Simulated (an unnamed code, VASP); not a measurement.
# One calculation of MgO, two programs

```
CELL_PARAMETERS angstrom
3.29100 0.00000 0.00000
-1.64550 2.85009 0.00000
0.00000 0.00000 28.00000
ATOMIC_POSITIONS crystal
Mg 0.33333 0.66667 0.50511
O 0.66667 0.33333 0.49489
```

Alike in both runs: task single point; functional LDA; k mesh 9 × 9 × 1; occupations gaussian, width 0.02 eV; no spin polarisation.

```csv
,VASP,unnamed code
version,VASP 6.6.1,unnamed code
potentials or method,"VASP PAW LDA potentials, release 64 (Mg, O), cutoff 520 eV","scalar-relativistic, plane waves, PAW"
valence electrons in the cell,8,16
```

|  | VASP | unnamed code | unnamed code less VASP |
| --- | --- | --- | --- |
| gap on the k mesh at the Fermi level (eV) | 2.71 | 2.72 | +0.014 |
| least direct gap on the mesh (eV) | 2.94 | 2.95 | +0.012 |
| rms of the force components (eV/Å) | 0.889 | 0.873 | -0.0152 |

LDA's correlation is that of Perdew and Zunger in VASP and of Perdew and Wang (1992) in the unnamed code. Atom by atom the forces differ by 0.015 eV/Å (rms over components). VASP's potentials hold 8 valence electrons a cell and the unnamed code's 16, so a difference there can come from the potentials and not from the codes.

Cost of the runs:

- unnamed code: 0.68 s of wall time on 4 threads of an Intel Xeon 6975P-C (Granite Rapids), started by `dft run input.yaml --threads 4 --pin off --max-ram 12288MiB --backend cpu --events-out ev --progress --plain --runs-dir out`.

Each run was timed once on a shared host, so it is rough. A time includes anything else that the run computed. The unnamed code was a development build. These times show the scale of the cost.
